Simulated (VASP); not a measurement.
# AlRu (Pm-3m) in VASP: relaxation of cell and atoms with PBEsol

Aim: the relaxation of cell and atoms of AlRu with PBEsol.

Program: VASP 6.6.1. These are calculated values, not measurements. Logs are shortened: lines on timing, memory, paths and dates and some standing lists are left out, and cuts for length are marked.

## (1) The cell of the first run

The structure is cubic, space group Pm-3m (No. 221). The conventional cell has a = 2.992 Å, b = 2.992 Å, c = 2.992 Å, α = 90.00°, β = 90.00°, γ = 90.00°. Al (site symmetry m-3m) has 8 Ru at 2.59 Å and 6 Al at 2.99 Å within 3.4 Å. Within 3.4 Å of Ru (site symmetry m-3m) lie 8 Al at 2.59 Å and 6 Ru at 2.99 Å.

## (2) Relaxation of cell and atoms, PBEsol

INCAR

```
SYSTEM = AlRu
  PREC = Accurate
  ENCUT = 500
  EDIFF = 1E-7
  ISMEAR = -1
  SIGMA = 0.08
  LREAL = .False.
  LASPH = .True.
  NELM = 120
  ALGO = Normal
  ISIF = 3
  LWAVE = .False.
  LCHARG = .False.
  GGA = PS
  IBRION = 2
  NSW = 100
  EDIFFG = -0.002
  GGA_COMPAT = .False.
  NELMIN = 4
```

KPOINTS

```
regular mesh
0
Gamma
  14 14 14
  0 0 0
```

POSCAR

```
AlRu
1.0
    2.9916000000      0.0000000000      0.0000000000
    0.0000000000      2.9916000000      0.0000000000
    0.0000000000      0.0000000000      2.9916000000
Al Ru
1 1
Direct
    0.0000000000      0.0000000000      0.0000000000
    0.5000000000      0.5000000000      0.5000000000
```

Potentials or basis: VASP PAW PBE potentials, release 64 (Al, Ru_pv).

Started as:

```
$ cat potpaw_PBE.64/Al/POTCAR potpaw_PBE.64/Ru_pv/POTCAR > POTCAR
$ mpirun -np 1 vasp_std > vasp.out
```

OUTCAR:

```text
SYSTEM = AlRu
   PREC = Accurate
   ENCUT = 500
   EDIFF = 1E-7
   ISMEAR = -1
   LREAL = .False.
   LASPH = .True.
   NELM = 120
   ISIF = 3
   GGA = PS
   IBRION = 2
   NSW = 100
   EDIFFG = -0.002
   NELMIN = 4

 ion  position               nearest neighbor table
   1  0.000  0.000  0.000-   2 2.59   2 2.59   2 2.59   2 2.59   2 2.59   2 2.59   2 2.59   2 2.59

   2  0.500  0.500  0.500-   1 2.59   1 2.59   1 2.59   1 2.59   1 2.59   1 2.59   1 2.59   1 2.59

  LATTYP: Found a simple cubic cell.
 ALAT       =     2.9916000000

  Lattice vectors:

 A1 = (   2.9916000000,   0.0000000000,   0.0000000000)
 A2 = (   0.0000000000,   2.9916000000,   0.0000000000)
 A3 = (   0.0000000000,   0.0000000000,   2.9916000000)

Analysis of symmetry for initial positions (statically):
=====================================================================
 Subroutine PRICEL returns:
 Original cell was already a primitive cell.

 Routine SETGRP: Setting up the symmetry group for a
 simple cubic supercell.

 Subroutine GETGRP returns: Found 48 space group operations
 (whereof 48 operations were pure point group operations)
 out of a pool of 48 trial point group operations.

The static configuration has the point symmetry O_h .

Analysis of symmetry for dynamics (positions and initial velocities):
=====================================================================
 Subroutine PRICEL returns:
 Original cell was already a primitive cell.

 Routine SETGRP: Setting up the symmetry group for a
 simple cubic supercell.

 Subroutine GETGRP returns: Found 48 space group operations
 (whereof 48 operations were pure point group operations)
 out of a pool of 48 trial point group operations.

The dynamic configuration has the point symmetry O_h .

 Subroutine INISYM returns: Found 48 space group operations
 (whereof 48 operations are pure point group operations),
 and found     1 'primitive' translations

----------------------------------------------------------------------------------------

                                     Primitive cell

  volume of cell :      26.7738

  direct lattice vectors                    reciprocal lattice vectors
     2.991600000  0.000000000  0.000000000     0.334269287  0.000000000  0.000000000
     0.000000000  2.991600000  0.000000000     0.000000000  0.334269287  0.000000000
     0.000000000  0.000000000  2.991600000     0.000000000  0.000000000  0.334269287

  length of vectors
     2.991600000  2.991600000  2.991600000     0.334269287  0.334269287  0.334269287

  position of ions in fractional coordinates (direct lattice)
     0.000000000  0.000000000  0.000000000
     0.500000000  0.500000000  0.500000000

  ion indices of the primitive-cell ions
   primitive index   ion index
                 1           1
                 2           2

----------------------------------------------------------------------------------------

 KPOINTS: regular mesh

Automatic generation of k-mesh.
 Grid dimensions read from file:
 generate k-points for:   14   14   14

 Generating k-lattice:

  Cartesian coordinates                     Fractional coordinates (reciprocal lattice)
     0.023876378  0.000000000  0.000000000     0.071428571  0.000000000  0.000000000
     0.000000000  0.023876378  0.000000000     0.000000000  0.071428571  0.000000000
     0.000000000  0.000000000  0.023876378     0.000000000  0.000000000  0.071428571

  Length of vectors
     0.023876378  0.023876378  0.023876378

  Shift w.r.t. Gamma in fractional coordinates (k-lattice)
     0.000000000  0.000000000  0.000000000

 Subroutine IBZKPT returns following result:
 ===========================================

 Found    120 irreducible k-points:

 Following reciprocal coordinates:
            Coordinates               Weight
  0.000000  0.000000  0.000000      1.000000
  0.071429  0.000000  0.000000      6.000000
  0.142857  0.000000  0.000000      6.000000
  0.214286  0.000000  0.000000      6.000000
  0.285714  0.000000  0.000000      6.000000
  0.357143  0.000000  0.000000      6.000000
[... 16 lines left out ...]
  0.285714  0.214286  0.000000     24.000000
  0.357143  0.214286  0.000000     24.000000
 [... further k-points ...]
   k-points           NKPTS =    120   k-points in BZ     NKDIM =    120   number of bands    NBANDS=     12
   number of dos      NEDOS =    301   number of ions     NIONS =      2
   total plane-waves  NPLWV =  13824
   dimension x,y,z NGX =    24 NGY =   24 NGZ =   24
   dimension x,y,z NGXF=    48 NGYF=   48 NGZF=   48
   ions per type =               1   1
   NGX,Y,Z   is equivalent  to a cutoff of  13.34, 13.34, 13.34 a.u.
   NGXF,Y,Z  is equivalent  to a cutoff of  26.67, 26.67, 26.67 a.u.
 SYSTEM =  AlRu
   PREC   = accura    normal or accurate (medium, high low for compatibility)
   ISTART =      0    job   : 0-new  1-cont  2-samecut
   ICHARG =      2    charge: 1-file 2-atom 10-const
   ISPIN  =      1    spin polarized calculation?
   LNONCOLLINEAR =      F non collinear calculations
   LSORBIT =      F    spin-orbit coupling
   LASPH  =      T    aspherical Exc in radial PAW
   ENCUT  =  500.0 eV  36.75 Ry    6.06 a.u.   5.45  5.45  5.45*2*pi/ulx,y,z
   NELM   =    120;   NELMIN=  4; NELMDL= -5     # of ELM steps
   EDIFF  = 0.1E-06   stopping-criterion for ELM
   LREAL  =      F    real-space projection
   EDIFFG = -.2E-02   stopping-criterion for IOM
   NSW    =    100    number of steps for IOM
   IBRION =      2    ionic relax: 0-MD 1-quasi-New 2-CG
   NFREE  =      1    steps in history (QN), initial steepest desc. (CG)
   ISIF   =      3    stress and relaxation
   ISYM   =      2    0-nonsym 1-usesym 2-fastsym
   POTIM  = 0.5000    time-step for ionic-motion
   TEBEG  =    0.0;   TEEND  =   0.0 temperature during run
   PSTRESS=    0.0 pullay stress
   NELECT =      17.0000    total number of electrons
   NUPDOWN=      -1.0000    fix difference up-down
   EMIN   =  10.00;   EMAX   =-10.00  energy-range for DOS
   EFERMI =   0.00;   METHOD = LEGACY
   ISMEAR =    -1;   SIGMA  =   0.08  broadening in eV -4-tet -1-fermi 0-gaus
   EFERMI_NEDOS =   21; number of points for ismear=-14 and -15
   IALGO  =     38    algorithm
   IMIX   =      4    mixing-type and parameters
     AMIX     =   0.40;   BMIX     =  1.00
     AMIX_MAG =   1.60;   BMIX_MAG =  1.00
  volume/ion in A,a.u.               =      13.39        90.34
  Fermi-wavevector in a.u.,A,eV,Ry     =   1.407087  2.659009 26.938090  1.979894
  Thomas-Fermi vector in A             =   2.529382
   LORBIT       =      0    0 simple, 1 ext, 2 COOP (PROOUT), +10 PAW based schemes
   GGA     = PS    functional components
   LHFCALC =     F    Hartree Fock is set to
   AEXX    =    0.0000 exact exchange contribution
   IVDW    =     0    specifies the selected vdW correction
   LEPSILON=     F    determine dielectric tensor
   LRPA    =     F    only Hartree local field effects (RPA)
 conjugate gradient relaxation of ions
 non-spin polarized calculation
  energy-cutoff  :      500.00
  volume of cell :       26.77
 maximum number of plane-waves:       707
 NGX is ok and might be reduce to    24

--------------------------------------- Ionic step        1  -------------------------------------------

 number of electron      16.9999995 magnetization

 Free energy of the ion-electron system (eV)
  ---------------------------------------------------
  ext. energy  EPLUGINS =         0.00000000
  ---------------------------------------------------
  free energy    TOTEN  =       -15.52879191 eV

  energy without entropy =      -15.49266780  energy(sigma->0) =      -15.51072986

------------------------ aborting loop because EDIFF is reached ----------------------------------------

  FORCE on cell =-STRESS in cart. coord.  units (eV):
  Direction    XX          YY          ZZ          XY          YZ          ZX
  --------------------------------------------------------------------------------------
  -------------------------------------------------------------------------------------
  Total       -0.5147039     -0.5147039     -0.5147039      0.0000000      0.0000000      0.0000000
  in kB      -30.8004775    -30.8004775    -30.8004775      0.0000000      0.0000000      0.0000000
  external PRESSURE =     -30.8004775 kB  Pullay stress =       0.0000000 kB
[... 57 lines left out ...]
  energy  without entropy=      -15.4884543339  energy(sigma->0) =      -15.50566264

--------------------------------------- Ionic step        3  -------------------------------------------

 number of electron      16.9999996 magnetization

 Free energy of the ion-electron system (eV)
  ---------------------------------------------------
  ext. energy  EPLUGINS =         0.00000000
  ---------------------------------------------------
  free energy    TOTEN  =       -15.53255862 eV

  energy without entropy =      -15.49710152  energy(sigma->0) =      -15.51483007

 E-fermi :  10.8094     XC(G=0): -12.7616

 val. band max:       10.7913205917   @ k =   0.5000   0.2857   0.1429
 cond. band min:      10.8118953159   @ k =   0.1429   0.0714   0.0714
 fundamental gap:      0.0205747241
 Fermi energy:        10.8093521768

 k-point     1 :       0.0000    0.0000    0.0000
  band No.  band energies     occupation
      1     -30.9114      2.00000
      2     -30.9114      2.00000
      3     -30.9114      2.00000
      4       1.0327      2.00000
      5       7.1331      2.00000
      6       7.1331      2.00000
      7      10.9979      0.17309
      8      10.9979      0.17309
      9      10.9979      0.17309
     10      16.9432      0.00000
     11      16.9432      0.00000
     12      16.9432      0.00000
[... 331 lines left out ...]
 k-point    24 :       0.3571    0.2143    0.0000
  band No.  band energies     occupation
      1     -31.0821      2.00000
      2     -30.9802      2.00000
      3     -30.8885      2.00000
      4       3.9166      2.00000
      5       6.8054      2.00000
      6       8.1880      2.00000
      7       9.1489      2.00000
      8       9.5922      2.00000
      9      10.4618      1.97437
     10      13.4989      0.00000
     11      17.2428      0.00000
     12      19.7451      0.00000

 [... further k-points ...]
[... 5 lines left out ...]
  --------------------------------------------------------------------------------------
  -------------------------------------------------------------------------------------
  Total       -0.0024747     -0.0024747     -0.0024747      0.0000000      0.0000000     -0.0000000
  in kB       -0.1502416     -0.1502416     -0.1502416      0.0000000      0.0000000     -0.0000000
  external PRESSURE =      -0.1502416 kB  Pullay stress =       0.0000000 kB
[... 17 lines left out ...]
  FREE ENERGIE OF THE ION-ELECTRON SYSTEM (eV)
  ---------------------------------------------------
  free  energy   TOTEN  =       -15.5325586196 eV

  energy  without entropy=      -15.4971015155  energy(sigma->0) =      -15.51483007

 reached required accuracy - stopping structural energy minimisation
```

Wall time 76 s (1 thread of Intel Xeon (Emerald Rapids), shared host); peak memory 0.17 GiB.

What came out:

- Free energy: -15.5326 eV
- Relaxed volume: 13.19 Å³/atom
- Relaxed cell: a = 2.977 Å, b = 2.977 Å, c = 2.977 Å, α = 90.00°, β = 90.00°, γ = 90.00°
- Space group after relaxing (to 0.1 Å): Pm-3m (No. 221)
- Energy gained by relaxing: 1.9 meV/atom
- Ionic steps: 3
- Pressure after relaxing: 0.0 GPa
- Band gap on the k mesh: zero (an odd number of electrons rules out a gap without spin polarisation)

Step by step:
```
step  energy change (eV)  largest force (eV/Å)  pressure (GPa)  volume (Å³)
   1              0.0000                0.0000           -3.08        26.77
   2              0.0059                0.0000            5.30        25.79
   3             -0.0038                0.0000           -0.02        26.39
```

Final structure:
```yaml
crystal:
  lattice:
    - [2.97723, 0.00000, 0.00000]
    - [0.00000, 2.97723, 0.00000]
    - [0.00000, 0.00000, 2.97723]
  atoms:
    - { symbol: Al, position: [0.00000, 0.00000, 0.00000] }
    - { symbol: Ru, position: [0.50000, 0.50000, 0.50000] }
```

Levels at points of the mesh, in eV from the Fermi level:
```csv
k point,band 5,band 6,band 7,band 8,band 9,band 10,band 11,band 12
"(0.00, 0.00, 0.00)",-3.68,-3.68,0.19,0.19,0.19,6.13,6.13,6.13
"(0.50, 0.00, 0.00)",-5.51,-2.86,-1.64,-1.64,0.45,2.33,7.43,11.07
"(0.50, 0.50, 0.00)",-3.16,-1.38,-1.38,-1.20,-1.20,1.56,5.36,6.42
"(0.50, 0.50, 0.50)",-4.72,-4.72,1.66,1.66,2.68,4.13,4.13,4.13
```

Caveat: the PAW data sets were made with another functional, which shifts forces and pressure a little.

The gap in the log of VASP goes by the Fermi energy; the results here count the filled bands.